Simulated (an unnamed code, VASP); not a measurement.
Ir in VASP and in the unnamed code

The input INCAR:

```
ALGO = Fast ; EDIFF = 1E-7
ENCUT = 520 ; GGA = PS
ISIF = 2 ; ISMEAR = 0
LASPH = True ; LCHARG = False
LREAL = False ; LWAVE = False
NBANDS = 16 ; NELM = 100
PREC = Accurate ; SIGMA = 0.15
```

Contents of KPOINTS:

```
k-points
0
Gamma
  18 18 12
```

The input POSCAR:

```
Ir
1.0
    2.5312676630      0.0000000000      0.0000000000
   -1.2656338315      2.1921420999      0.0000000000
    0.0000000000      0.0000000000      4.8192732000
Ir
2
Direct
    0.6666666667      0.3333333333      0.7500000000
    0.3333333333      0.6666666667      0.2500000000
```

Input for the unnamed code:

```yaml
crystal:
  lattice:
    - [2.531267663, 0.0, 0.0]
    - [-1.2656338315, 2.1921420999, 0.0]
    - [0.0, 0.0, 4.8192732]
  atoms:
    - { symbol: Ir, position: [0.6666666667, 0.3333333333, 0.75] }
    - { symbol: Ir, position: [0.3333333333, 0.6666666667, 0.25] }
basis:
  ecutwfc: 420
kpoints:
  mp_grid: { grid: [18, 18, 12] }
hamiltonian:
  xc: pbesol
scf:
  occupations: { method: gaussian, width: 0.15 }
output:
  forces: true
  stress: true
  eigenvalues: true
```

Change from the starting cell: strain -0.080 along x and y, +0.080 along z, atoms carried along.

Alike in both runs: task single point; functional PBEsol; k mesh 18 × 18 × 12; occupations gaussian, width 0.15 eV; no spin polarisation.

```csv
,VASP,unnamed code
version,VASP 6.6.1,unnamed code
potentials or method,"VASP PAW PBE potentials, release 64 (Ir)","scalar-relativistic, plane waves, PAW"
plane-wave cutoff (eV),520,420
valence electrons in the cell,18,34
```

|  | VASP | unnamed code | unnamed code less VASP |
| --- | --- | --- | --- |
| gap on the k mesh at the Fermi level (eV) | none | none | - |
| pressure (GPa) | 39.3 | 37.7 | -1.65 |
| traceless stress, the component that is largest in VASP (GPa) | -57.70 | -57.16 | +0.541 |

VASP's potentials were made for PBE, not for PBEsol. A gap of «none» marks a metal or a gap that the smearing closes. Both programs put the cell under a high pressure, so it lies far from rest at this level. VASP's potentials hold 18 valence electrons a cell and the unnamed code's 34, so a difference there can come from the potentials and not from the codes.

Neither program's run includes spin-orbit coupling.

Time and hardware:

|  | VASP | unnamed code |
| --- | --- | --- |
| wall time | not given | 6.9 s |
| run on | 1 core | 1 thread |
| processor | AMD EPYC 7R13 (Zen 3) | Arm Neoverse V1 |
| launch command | `mpirun -np 1 vasp_std > vasp.out` | `dft run input.yaml --threads 1 --pin off --max-ram 2560MiB --backend cpu --events-out ev --progress --plain --runs-dir out` |

Each run was timed once on a shared host, so it is rough. A time includes anything else that the run computed. The unnamed code was a development build.
